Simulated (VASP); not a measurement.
Ge2As:

```
Ge As
1.0
     3.82000    0.00000    0.00000
    -1.91000    3.30822    0.00000
     0.00000    0.00000    4.70000
Ge As
2 1
Direct
  0.66667 0.33333 0.70000
  0.33333 0.66667 0.30000
  0.00000 0.00000 0.00000
```

- Program: VASP 6.6.1
- Task: relaxation of cell and atoms
- Functional: PBE
- Potentials or basis: VASP PAW PBE potentials, release 64 (Ge_d, As)
- Cutoff: 500 eV
- k mesh: 6 × 6 × 4
- Occupations: gaussian, width 0.2 eV
- Spin: no spin polarisation

At the start: pressure 3.6 GPa; volume 19.80 Å³/atom.

How do energy, volume and symmetry change on relaxing?

Over 5 steps the energy falls by 40.0 meV/atom and the volume is 20.18 Å³/atom (+1.9 %); space group P-3m1 (No. 164, to 0.1 Å) before and after.

The path:
```tsv
step	energy change (eV)	largest force (eV/Å)	pressure (GPa)	volume (Å³)
1	0.0000	1.0015	3.57	59.40
2	-0.0824	0.3377	-1.86	63.27
3	-0.0829	0.3782	-1.57	62.98
4	-0.1083	0.2383	-0.83	61.87
5	-0.1199	0.0697	0.23	60.55
```

Final structure:
```
CELL_PARAMETERS angstrom
3.81533 0.00000 0.00000
-1.90767 3.30418 0.00000
0.00000 0.00000 4.80281
ATOMIC_POSITIONS crystal
Ge 0.66667 0.33333 0.67827
Ge 0.33333 0.66667 0.32173
As 0.00000 0.00000 0.00000
```

Caveat: an odd number of electrons without spin polarisation forces a metal; a magnetic or distorted state may lie lower; the relaxation stopped at a loose force limit of 0.08 eV/Å, so its end isn't a converged minimum.

Run time: the PBE cell relaxation behind this (3 atoms in its input) took 89 s on one MPI rank of Intel Xeon 8481C. Command: `mpirun -np 1 vasp_std > vasp.out`. The host was shared with other jobs.
